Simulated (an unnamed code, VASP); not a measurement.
InSb: VASP beside the unnamed code

Contents of INCAR:

```
PREC = Accurate
ENCUT = 520
EDIFF = 1E-6
ISMEAR = -1
SIGMA = 0.08
LREAL = F
LASPH = T
NELM = 60
ALGO = Normal
ISIF = 2
LWAVE = F
LCHARG = F
GGA = PE
NBANDS = 26
```

The input KPOINTS:

```
regular mesh
0
Gamma
  6 6 11
```

Contents of POSCAR:

```
InSb
1.0
    5.3747974729      0.0000000000      0.0000000000
    0.0000000000      5.7309768836      0.0000000000
    0.0000000000      0.0000000000      3.0731761545
In Sb
2 2
Direct
    0.0000000000      0.0000000000      0.0000000000
    0.5000000000      0.5000000000      0.0000000000
    0.5000000000      0.0000000000      0.8350000000
    0.0000000000      0.5000000000      0.1650000000
```

Input for the unnamed code:

```yaml
crystal:
  lattice:
    - [5.3747974729, 0.0, 0.0]
    - [0.0, 5.7309768836, 0.0]
    - [0.0, 0.0, 3.0731761545]
  atoms:
    - { symbol: In, position: [0.0, 0.0, 0.0] }
    - { symbol: In, position: [0.5, 0.5, 0.0] }
    - { symbol: Sb, position: [0.5, 0.0, 0.835] }
    - { symbol: Sb, position: [0.0, 0.5, 0.165] }
kpoints:
  mp_grid: { grid: [6, 6, 11] }
  band_path:
    path:
      - [0.0, 0.0, 0.0]
      - [0.5, 0.0, 0.0]
      - [0.5, 0.5, 0.0]
      - [0.0, 0.5, 0.0]
      - [0.0, 0.0, 0.0]
      - [0.0, 0.0, 0.5]
      - [0.5, 0.0, 0.5]
      - [0.5, 0.5, 0.5]
      - [0.0, 0.5, 0.5]
    npoints: 5
scf:
  occupations: { method: fermi_dirac, width: 0.08 }
hamiltonian:
  xc: pbe
  pseudopotentials: { kind: all_electron, lapw: { basis_error: 0.001 } }
output:
  forces: true
  stress: true
  eigenvalues: true
```

Change from the starting cell: volume scaled by 1.01.

Alike in both runs: task single point; functional PBE; k mesh 6 × 6 × 11; occupations fermi-dirac, width 0.08 eV; no spin polarisation.

|  | VASP | unnamed code |
| --- | --- | --- |
| version | VASP 6.6.1 | unnamed code |
| potentials or method | VASP PAW PBE potentials, release 64 (In_d, Sb), cutoff 520 eV | all-electron LAPW, scalar-relativistic |

```tsv
	VASP	unnamed code	unnamed code less VASP
pressure (GPa)	16.7	16.7	+0.01
traceless stress, the component that is largest in VASP (GPa)	11.72	11.74	+0.019
rms of the force components (eV/Å)	0.318	0.318	-0.0004
```

Atom by atom the forces differ by 0.001 eV/Å (rms over components). The unnamed code ran all-electron here, and VASP with PAW potentials.

Spin-orbit coupling is off throughout.

How long it took:

- unnamed code: 88 s of wall time on 1 thread of an Intel Xeon Platinum 8488C (Sapphire Rapids), started by `dft run input.yaml --threads 1 --pin off --max-ram 4096MiB --backend cpu --events-out ev --progress --plain --runs-dir out`.

Each time is that of a single run on a host shared with other jobs, which can slow it. A run may also have computed things that aren't shown. The unnamed code was a development build. These times show the scale of the cost.
